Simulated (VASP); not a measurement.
Wanted: the native input for a VASP 6.6.1 run.

- Task: relaxation of cell and atoms
- Functional: PBE
- Potentials or basis: VASP PAW PBE potentials, release 64 (Dy_3, Be, O), 4f in core
- Cutoff: 600 eV
- k mesh: 12 × 12 × 8
- Occupations: gaussian, width 0.1 eV
- Spin: no spin polarisation
- Dipole correction: no
- Further INCAR settings: ALGO = Normal; EDIFF = 1e-07; IBRION = 2; EDIFFG = -0.01; NSW = 100; ISIF = 3

The structure of Dy2Be3O lies in POSCAR:

```
Dy2Be3O
1.0
    5.3091760683      0.0000000000      0.0000000000
   -2.6545880341      4.5978813483      0.0000000000
    0.0000000000      0.0000000000      5.0590002107
Dy Be O
2 3 1
Direct
    0.6666666667      0.3333333333      0.0000000000
    0.0000000000      0.0000000000      0.0000000000
    0.3333333333      0.6666666667      0.2101274276
    0.3333333333      0.6666666667      0.7898725724
    0.0000000000      0.0000000000      0.5000000000
    0.3333333333      0.6666666667      0.5000000000
```

The cell was generated, and may not be a known phase.

The input as run:

INCAR

```
ALGO = Normal ; EDIFF = 1E-7
EDIFFG = -0.01 ; ENCUT = 600
GGA = PE ; GGA_COMPAT = F
IBRION = 2 ; ISIF = 3
ISMEAR = 0 ; LASPH = T
LCHARG = F ; LMAXMIX = 6
LREAL = F ; LWAVE = F
NELM = 200 ; NELMIN = 4
NSW = 100 ; PREC = Accurate
SIGMA = 0.1
```

KPOINTS

```
k-points
0
Gamma
  12 12 8
```

Potentials or basis: VASP PAW PBE potentials, release 64 (Dy_3, Be, O), 4f in core.

Launch:

```console
$ cat potpaw_PBE.64/Dy_3/POTCAR potpaw_PBE.64/Be/POTCAR potpaw_PBE.64/O/POTCAR > POTCAR
$ mpirun -np 1 vasp_std > vasp.out
```

It gave:

```
Relaxed volume                        : 20.65 Å³/atom
Relaxed cell                          : a = 5.310 Å, b = 5.310 Å, c = 5.074 Å, α = 90.00°, β = 90.00°, γ = 120.00°
Space group after relaxing (to 0.1 Å) : P-6m2 (No. 187)
Energy gained by relaxing             : 0.1 meV/atom
Ionic steps                           : 4
Pressure after relaxing               : 0.0 GPa
Band gap on the k mesh                : zero (bands 15 and 16 overlap by 1.28 eV)
```

Caveat: spin-orbit coupling is left out, which moves the levels of the heavy elements; the 4f electrons are frozen in the core, so they carry no moment and show no levels; the run has no spin polarisation.

Run time: 11 min on 1 thread of Intel(R) Xeon(R) Platinum 8488C (Sapphire Rapids) (shared host), peak memory 0.47 GiB.
